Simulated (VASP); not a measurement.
# Cu (P6_3/mmc) in VASP: notebook

Aim: see how the results for Cu move with the level of theory and the settings. Levels: PBE, LDA. Tasks: single point.

Everything below comes from runs of VASP 6.6.1. Logs are shortened: lines on timing, memory, paths and dates and some standing lists are left out, and cuts for length are marked.

## Step 1: The cell of the first run

Symmetry: P6_3/mmc, No. 194, hexagonal system. Conventional cell: a = 2.534 Å, b = 2.534 Å, c = 4.113 Å, α = 90.00°, β = 90.00°, γ = 120.00°. Within 3.3 Å of Cu (site symmetry -6m2) lie 12 Cu at 2.52 to 2.53 Å.

This isn't the form of Cu at room conditions, which is fcc.

## Step 2: Single point, PBE

INCAR

```
PREC = Accurate ; ENCUT = 820
EDIFF = 1E-6 ; ISMEAR = 0
SIGMA = 0.1 ; LREAL = False
LASPH = True ; NELM = 120
ALGO = Normal ; ISIF = 2
LWAVE = False ; LCHARG = True
GGA = PE ; LELF = True
LVHAR = True ; NBANDS = 26
GGA_COMPAT = False
```

KPOINTS

```
regular mesh
0
Gamma
  3 3 2
```

POSCAR

```
Cu
1.0
    2.5340966698      0.0000000000      0.0000000000
   -1.2670483349      2.1945920917      0.0000000000
    0.0000000000      0.0000000000      4.1125710000
Cu
2
Direct
    0.3333333333      0.6666666667      0.2500000000
    0.6666666667      0.3333333333      0.7500000000
```

Potentials or basis: VASP PAW PBE potentials, release 64 (Cu_sv_GW).

Run with:

```console
$ cat potpaw_PBE.64/Cu_sv_GW/POTCAR > POTCAR
$ mpirun -np 1 vasp_std > vasp.out
```

OUTCAR:

```text
PREC = Accurate
   ENCUT = 820
   EDIFF = 1E-6
   ISMEAR = 0
   LREAL = False
   LASPH = True
   NELM = 120
   ISIF = 2
   GGA = PE

 ion  position               nearest neighbor table
   1  0.333  0.667  0.250-   2 2.52   2 2.52   2 2.52   2 2.52   2 2.52   2 2.52
   2  0.667  0.333  0.750-   1 2.52   1 2.52   1 2.52   1 2.52   1 2.52   1 2.52

  LATTYP: Found a hexagonal cell.
 ALAT       =     2.5340966698
 C/A-ratio  =     1.6228942838

  Lattice vectors:

 A1 = (   2.5340966698,   0.0000000000,   0.0000000000)
 A2 = (  -1.2670483349,   2.1945920917,   0.0000000000)
 A3 = (   0.0000000000,   0.0000000000,   4.1125710000)

Analysis of symmetry for initial positions (statically):
=====================================================================
 Subroutine PRICEL returns:
 Original cell was already a primitive cell.

 Routine SETGRP: Setting up the symmetry group for a
 hexagonal supercell.

 Subroutine GETGRP returns: Found 24 space group operations
 (whereof 12 operations were pure point group operations)
 out of a pool of 24 trial point group operations.

The static configuration has the point symmetry D_3d.
 The point group associated with its full space group is D_6h.

Analysis of symmetry for dynamics (positions and initial velocities):
=====================================================================
 Subroutine PRICEL returns:
 Original cell was already a primitive cell.

 Routine SETGRP: Setting up the symmetry group for a
 hexagonal supercell.

 Subroutine GETGRP returns: Found 24 space group operations
 (whereof 12 operations were pure point group operations)
 out of a pool of 24 trial point group operations.

The dynamic configuration has the point symmetry D_3d.
 The point group associated with its full space group is D_6h.

 Subroutine INISYM returns: Found 24 space group operations
 (whereof 12 operations are pure point group operations),
 and found     1 'primitive' translations

----------------------------------------------------------------------------------------

                                     Primitive cell

  volume of cell :      22.8713

[... 60 lines left out ...]
   PREC   = accura    normal or accurate (medium, high low for compatibility)
   ISTART =      0    job   : 0-new  1-cont  2-samecut
   ICHARG =      2    charge: 1-file 2-atom 10-const
   ISPIN  =      1    spin polarized calculation?
   LNONCOLLINEAR =      F non collinear calculations
   LSORBIT =      F    spin-orbit coupling
   LASPH  =      T    aspherical Exc in radial PAW
   ENCUT  =  820.0 eV  60.27 Ry    7.76 a.u.   5.92  5.92  9.60*2*pi/ulx,y,z
   NELM   =    120;   NELMIN=  2; NELMDL= -5     # of ELM steps
   EDIFF  = 0.1E-05   stopping-criterion for ELM
   LREAL  =      F    real-space projection
   EDIFFG = 0.1E-04   stopping-criterion for IOM
   NSW    =      0    number of steps for IOM
   IBRION =     -1    ionic relax: 0-MD 1-quasi-New 2-CG
   NFREE  =      0    steps in history (QN), initial steepest desc. (CG)
   ISIF   =      2    stress and relaxation
   ISYM   =      2    0-nonsym 1-usesym 2-fastsym
   POTIM  = 0.5000    time-step for ionic-motion
   TEBEG  =    0.0;   TEEND  =   0.0 temperature during run
   PSTRESS=    0.0 pullay stress
   NELECT =      38.0000    total number of electrons
   NUPDOWN=      -1.0000    fix difference up-down
   EMIN   =  10.00;   EMAX   =-10.00  energy-range for DOS
   EFERMI =   0.00;   METHOD = LEGACY
   ISMEAR =     0;   SIGMA  =   0.10  broadening in eV -4-tet -1-fermi 0-gaus
   EFERMI_NEDOS =   21; number of points for ismear=-14 and -15
   IALGO  =     38    algorithm
   IMIX   =      4    mixing-type and parameters
     AMIX     =   0.40;   BMIX     =  1.00
     AMIX_MAG =   1.60;   BMIX_MAG =  1.00
  volume/ion in A,a.u.               =      11.44        77.17
  Fermi-wavevector in a.u.,A,eV,Ry     =   1.938977  3.664134 51.152874  3.759630
  Thomas-Fermi vector in A             =   2.969205
   LORBIT       =      0    0 simple, 1 ext, 2 COOP (PROOUT), +10 PAW based schemes
   GGA     = PE    functional components
   LHFCALC =     F    Hartree Fock is set to
   AEXX    =    0.0000 exact exchange contribution
   IVDW    =     0    specifies the selected vdW correction
   LEPSILON=     F    determine dielectric tensor
   LRPA    =     F    only Hartree local field effects (RPA)
 non-spin polarized calculation
 Gauss-broadening in eV      SIGMA  =   0.10
  energy-cutoff  :      820.00
  volume of cell :       22.87
 maximum number of plane-waves:      1237
 NGX is ok and might be reduce to    24

 number of electron      38.0000018 magnetization

 Free energy of the ion-electron system (eV)
  ---------------------------------------------------
  ext. energy  EPLUGINS =         0.00000000
  ---------------------------------------------------
  free energy    TOTEN  =        -7.79687374 eV

  energy without entropy =       -7.76150788  energy(sigma->0) =       -7.77919081

 E-fermi :   6.8727     XC(G=0): -13.5704

 val. band max:        6.8334105750   @ k =   0.3333  -0.0000   0.5000
 cond. band min:       6.8775938899   @ k =   0.0000   0.0000   0.0000
 fundamental gap:      0.0441833149
 Fermi energy:         6.8726740079

 k-point     1 :       0.0000    0.0000    0.0000
  band No.  band energies     occupation
      1    -104.7163      2.00000
      2    -104.6998      2.00000
      3     -62.1959      2.00000
      4     -62.0714      2.00000
      5     -62.0140      2.00000
      6     -62.0140      2.00000
[... 163 lines left out ...]
     25      28.6842      0.00000
     26      29.8972      0.00000

------------------------ aborting loop because EDIFF is reached ----------------------------------------

  FORCE on cell =-STRESS in cart. coord.  units (eV):
  Direction    XX          YY          ZZ          XY          YZ          ZX
  --------------------------------------------------------------------------------------
  -------------------------------------------------------------------------------------
  Total        0.6165530      0.6165530      0.9568915      0.0000000      0.0000000     -0.0000000
  in kB       43.1907377     43.1907377     67.0321058      0.0000000      0.0000000     -0.0000000
  external PRESSURE =      51.1378604 kB  Pullay stress =       0.0000000 kB

 VOLUME and BASIS-vectors are now :
 -----------------------------------------------------------------------------
  energy-cutoff  :      820.00
  volume of cell :       22.87
      direct lattice vectors                 reciprocal lattice vectors
     2.534096670  0.000000000  0.000000000     0.394617937  0.227832772  0.000000000
    -1.267048335  2.194592092  0.000000000     0.000000000  0.455665544  0.000000000
     0.000000000  0.000000000  4.112571000     0.000000000  0.000000000  0.243156896

 POSITION                                       TOTAL-FORCE (eV/Angst)
 -----------------------------------------------------------------------------------
     -0.00000      1.46306      1.02814         0.000000     -0.000000      0.000000
      1.26705      0.73153      3.08443        -0.000000      0.000000      0.000000
 -----------------------------------------------------------------------------------
    total drift:                               -0.000001      0.000000     -0.000000

  FREE ENERGIE OF THE ION-ELECTRON SYSTEM (eV)
  ---------------------------------------------------
  free  energy   TOTEN  =        -7.7968737367 eV

  energy  without entropy=       -7.7615078789  energy(sigma->0) =       -7.77919081
```

OSZICAR:

```text
N       E                     dE             d eps       ncg     rms          rms(c)
DAV:   1     0.937502528448E+03    0.93750E+03   -0.31334E+04   432   0.685E+03
DAV:   2     0.967131540506E+02   -0.84079E+03   -0.81594E+03   472   0.135E+03
DAV:   3    -0.581184463607E+01   -0.10252E+03   -0.92366E+02   550   0.629E+02
DAV:   4    -0.947087590888E+01   -0.36590E+01   -0.36367E+01   566   0.129E+02
DAV:   5    -0.955189683029E+01   -0.81021E-01   -0.81009E-01   566   0.141E+01    0.118E+01
DAV:   6    -0.886408259974E+01    0.68781E+00   -0.15426E+01   470   0.235E+02    0.747E+00
DAV:   7    -0.783727878038E+01    0.10268E+01   -0.45466E+00   462   0.131E+02    0.281E+00
DAV:   8    -0.779986854626E+01    0.37410E-01   -0.98361E-02   584   0.113E+01    0.539E-01
DAV:   9    -0.779688559020E+01    0.29830E-02   -0.38111E-03   536   0.325E+00    0.139E-01
DAV:  10    -0.779692807295E+01   -0.42483E-04   -0.44421E-04   504   0.124E+00    0.707E-02
DAV:  11    -0.779687387826E+01    0.54195E-04   -0.12313E-04   536   0.637E-01    0.111E-02
DAV:  12    -0.779687373673E+01    0.14153E-06   -0.28477E-06   304   0.114E-01
   1 F= -.77968737E+01 E0= -.77791908E+01  d E =-.353659E-01
```

Run time: 17 s. Hardware: 1 thread of Intel Xeon Platinum 8259CL at 2.50GHz (Skylake/Cascade Lake), shared host; peak memory 0.16 GiB.

What came out:

* Free energy: -7.7969 eV
* Pressure: 5.1 GPa
* Band gap on the k mesh: zero (bands 19 and 20 overlap by 6.07 eV)

Levels at points of the mesh, in eV from the Fermi level:
| k point | band 17 | band 18 | band 19 | band 20 | band 21 | band 22 |
| --- | --- | --- | --- | --- | --- | --- |
| (0.00, 0.00, 0.00) | -1.47 | -0.66 | -0.66 | 0.00 | 5.09 | 22.65 |
| (0.00, 0.00, 0.50) | -0.89 | -0.89 | -0.89 | -0.89 | 13.96 | 13.96 |

Caveat: the k points lie up to 0.95 Å⁻¹ apart, too coarse for converged energies and pressures of a metal.

## Step 3: Single point, LDA

INCAR

```
  PREC = Accurate
  ENCUT = 820
  EDIFF = 1E-6
  ISMEAR = -1
  SIGMA = 0.036
  LREAL = F
  LASPH = T
  NELM = 120
  ALGO = Normal
  ISIF = 2
  LWAVE = F
  LCHARG = F
  NBANDS = 26
  GGA_COMPAT = F
```

KPOINTS

```
regular mesh
0
Gamma
  3 3 1
```

POSCAR is that of step 2.

Potentials or basis: VASP PAW LDA potentials, release 64 (Cu_sv_GW).

Run with:

```console
$ cat potpaw_LDA.64/Cu_sv_GW/POTCAR > POTCAR
$ mpirun -np 1 vasp_std > vasp.out
```

OUTCAR:

```text
PREC = Accurate
   ENCUT = 820
   EDIFF = 1E-6
   ISMEAR = -1
   LREAL = F
   LASPH = T
   NELM = 120
   ISIF = 2

 ion  position               nearest neighbor table
   1  0.333  0.667  0.250-   2 2.52   2 2.52   2 2.52   2 2.52   2 2.52   2 2.52
   2  0.667  0.333  0.750-   1 2.52   1 2.52   1 2.52   1 2.52   1 2.52   1 2.52

  LATTYP: Found a hexagonal cell.
 ALAT       =     2.5340966698
 C/A-ratio  =     1.6228942838

  Lattice vectors:

 A1 = (   2.5340966698,   0.0000000000,   0.0000000000)
 A2 = (  -1.2670483349,   2.1945920917,   0.0000000000)
 A3 = (   0.0000000000,   0.0000000000,   4.1125710000)

Analysis of symmetry for initial positions (statically):
=====================================================================
 Subroutine PRICEL returns:
 Original cell was already a primitive cell.

 Routine SETGRP: Setting up the symmetry group for a
 hexagonal supercell.

 Subroutine GETGRP returns: Found 24 space group operations
 (whereof 12 operations were pure point group operations)
 out of a pool of 24 trial point group operations.

The static configuration has the point symmetry D_3d.
 The point group associated with its full space group is D_6h.

Analysis of symmetry for dynamics (positions and initial velocities):
=====================================================================
 Subroutine PRICEL returns:
 Original cell was already a primitive cell.

 Routine SETGRP: Setting up the symmetry group for a
 hexagonal supercell.

 Subroutine GETGRP returns: Found 24 space group operations
 (whereof 12 operations were pure point group operations)
 out of a pool of 24 trial point group operations.

The dynamic configuration has the point symmetry D_3d.
 The point group associated with its full space group is D_6h.

 Subroutine INISYM returns: Found 24 space group operations
 (whereof 12 operations are pure point group operations),
 and found     1 'primitive' translations

[... 85 lines left out ...]
   EMIN   =  10.00;   EMAX   =-10.00  energy-range for DOS
   EFERMI =   0.00;   METHOD = LEGACY
   ISMEAR =    -1;   SIGMA  =   0.04  broadening in eV -4-tet -1-fermi 0-gaus
   EFERMI_NEDOS =   21; number of points for ismear=-14 and -15
   IALGO  =     38    algorithm
   IMIX   =      4    mixing-type and parameters
     AMIX     =   0.40;   BMIX     =  1.00
     AMIX_MAG =   1.60;   BMIX_MAG =  1.00
  volume/ion in A,a.u.               =      11.44        77.17
  Fermi-wavevector in a.u.,A,eV,Ry     =   1.938977  3.664134 51.152874  3.759630
  Thomas-Fermi vector in A             =   2.969205
   LORBIT       =      0    0 simple, 1 ext, 2 COOP (PROOUT), +10 PAW based schemes
   GGA     = CA    functional components
   LHFCALC =     F    Hartree Fock is set to
   AEXX    =    0.0000 exact exchange contribution
   IVDW    =     0    specifies the selected vdW correction
   LEPSILON=     F    determine dielectric tensor
   LRPA    =     F    only Hartree local field effects (RPA)
 non-spin polarized calculation
  energy-cutoff  :      820.00
  volume of cell :       22.87
 maximum number of plane-waves:      1237
 NGX is ok and might be reduce to    24

 number of electron      38.0000017 magnetization

 Free energy of the ion-electron system (eV)
  ---------------------------------------------------
  ext. energy  EPLUGINS =         0.00000000
  ---------------------------------------------------
  free energy    TOTEN  =        -9.70286785 eV

  energy without entropy =       -9.69175104  energy(sigma->0) =       -9.69730944

 E-fermi :  10.6960     XC(G=0): -14.0248

 val. band max:        6.5035619530   @ k =   0.0000   0.0000   0.0000
 cond. band min:      10.6959865383   @ k =   0.3333   0.3333   0.0000
 fundamental gap:      4.1924245852
 Fermi energy:        10.6959637355

 k-point     1 :       0.0000    0.0000    0.0000
  band No.  band energies     occupation
      1    -103.8497      2.00000
      2    -103.8319      2.00000
      3     -61.9723      2.00000
      4     -61.8423      2.00000
      5     -61.7163      2.00000
      6     -61.7163      2.00000
[... 76 lines left out ...]
     25      20.7709      0.00000
     26      20.9443      0.00000

------------------------ aborting loop because EDIFF is reached ----------------------------------------

  FORCE on cell =-STRESS in cart. coord.  units (eV):
  Direction    XX          YY          ZZ          XY          YZ          ZX
  --------------------------------------------------------------------------------------
  -------------------------------------------------------------------------------------
  Total       -1.2216584     -1.2216584     -2.7567509      0.0000000      0.0000000      0.0000000
  in kB      -85.5795452    -85.5795452   -193.1157544      0.0000000      0.0000000      0.0000000
  external PRESSURE =    -121.4249483 kB  Pullay stress =       0.0000000 kB

 VOLUME and BASIS-vectors are now :
 -----------------------------------------------------------------------------
  energy-cutoff  :      820.00
  volume of cell :       22.87
      direct lattice vectors                 reciprocal lattice vectors
     2.534096670  0.000000000  0.000000000     0.394617937  0.227832772  0.000000000
    -1.267048335  2.194592092  0.000000000     0.000000000  0.455665544  0.000000000
     0.000000000  0.000000000  4.112571000     0.000000000  0.000000000  0.243156896

 POSITION                                       TOTAL-FORCE (eV/Angst)
 -----------------------------------------------------------------------------------
     -0.00000      1.46306      1.02814         0.000000     -0.000000      0.000000
      1.26705      0.73153      3.08443        -0.000000      0.000000      0.000000
 -----------------------------------------------------------------------------------
    total drift:                               -0.000001      0.000000     -0.000000

  FREE ENERGIE OF THE ION-ELECTRON SYSTEM (eV)
  ---------------------------------------------------
  free  energy   TOTEN  =        -9.7028678515 eV

  energy  without entropy=       -9.6917510365  energy(sigma->0) =       -9.69730944
```

OSZICAR:

```text
N       E                     dE             d eps       ncg     rms          rms(c)
DAV:   1     0.931587584048E+03    0.93159E+03   -0.31406E+04   220   0.694E+03
DAV:   2     0.897395641112E+02   -0.84185E+03   -0.81410E+03   240   0.132E+03
DAV:   3    -0.620392845419E+01   -0.95943E+02   -0.88392E+02   266   0.634E+02
DAV:   4    -0.112270403785E+02   -0.50231E+01   -0.49936E+01   274   0.155E+02
DAV:   5    -0.113263260568E+02   -0.99286E-01   -0.99222E-01   280   0.159E+01    0.111E+01
DAV:   6    -0.106290906107E+02    0.69724E+00   -0.14669E+01   254   0.224E+02    0.697E+00
DAV:   7    -0.973273395400E+01    0.89636E+00   -0.40408E+00   232   0.119E+02    0.233E+00
DAV:   8    -0.970435727904E+01    0.28377E-01   -0.80474E-02   288   0.814E+00    0.387E-01
DAV:   9    -0.970319702462E+01    0.11603E-02   -0.12677E-02   252   0.630E+00    0.153E-01
DAV:  10    -0.970286596585E+01    0.33106E-03   -0.10189E-03   280   0.174E+00    0.505E-03
DAV:  11    -0.970286787676E+01   -0.19109E-05   -0.18316E-05   216   0.658E-02    0.300E-03
DAV:  12    -0.970286785147E+01    0.25284E-07   -0.19471E-07   144   0.203E-02
   1 F= -.97028679E+01 E0= -.96973094E+01  d E =-.111168E-01
```

Wall time 5.9 s (1 thread of AMD EPYC 7R13 (Zen 3), shared host); peak memory 0.12 GiB.

Results:

```yaml
Free_energy: -9.7029 eV
Pressure: -12.1 GPa
Band_gap_on_the_k_mesh: zero (bands 19 and 20 overlap by 4.19 eV)
```

Stress tensor (GPa, compression positive):
```
 -8.56   0.00   0.00
  0.00  -8.56   0.00
  0.00   0.00 -19.31
```

Levels at points of the mesh, in eV from the Fermi level:
```tsv
k point	band 17	band 18	band 19	band 20	band 21	band 22
(0.00, 0.00, 0.00)	-5.60	-4.77	-4.77	-4.19	0.90	18.55
```

Caveat: the k points lie up to 1.53 Å⁻¹ apart, too coarse for converged energies and pressures of a metal.

The gap in the log of VASP goes by the Fermi energy; the results here count the filled bands.